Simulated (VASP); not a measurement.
BeH2: single point with PBE

BeH2:

```
CELL_PARAMETERS angstrom
2.72439 0.00000 0.00000
0.00000 2.72439 0.00000
0.00000 0.00000 2.16197
ATOMIC_POSITIONS crystal
Be 0.00000 0.00000 0.00000
H 0.00000 0.50000 0.50000
H 0.50000 0.00000 0.50000
```

```yaml
Program: VASP 6.6.1
Task: single point
Functional: PBE
Potentials_or_basis: VASP PAW PBE potentials, release 64 (Be, H)
Cutoff: 600 eV
k_mesh: 4 × 4 × 7
Occupations: gaussian, width 0.15 eV
Spin: no spin polarisation
```

```
Pressure               : -0.1 GPa
Band gap on the k mesh : zero (band 2 reaches 6.78 eV, above the bottom of band 3 at 3.11 eV)
```

Levels at points of the mesh, in eV from the Fermi level:
| k point | band 1 | band 2 | band 3 | band 4 | band 5 | band 6 | band 7 |
| --- | --- | --- | --- | --- | --- | --- | --- |
| (0.00, 0.00, 0.00) | -13.26 | 0.32 | 4.47 | 4.47 | 12.07 | 13.49 | 17.66 |
| (0.50, 0.00, 0.00) | -9.11 | -9.07 | 6.54 | 10.17 | 12.26 | 14.76 | 15.13 |
| (0.50, 0.50, 0.00) | -7.26 | -7.26 | -1.43 | 2.04 | 16.59 | 18.18 | 18.18 |

Run time: 6.8 s on 1 thread of Intel Xeon 8259CL, with other jobs on the host, peak memory 0.12 GiB.

Caveat: the k points lie up to 0.58 Å⁻¹ apart.
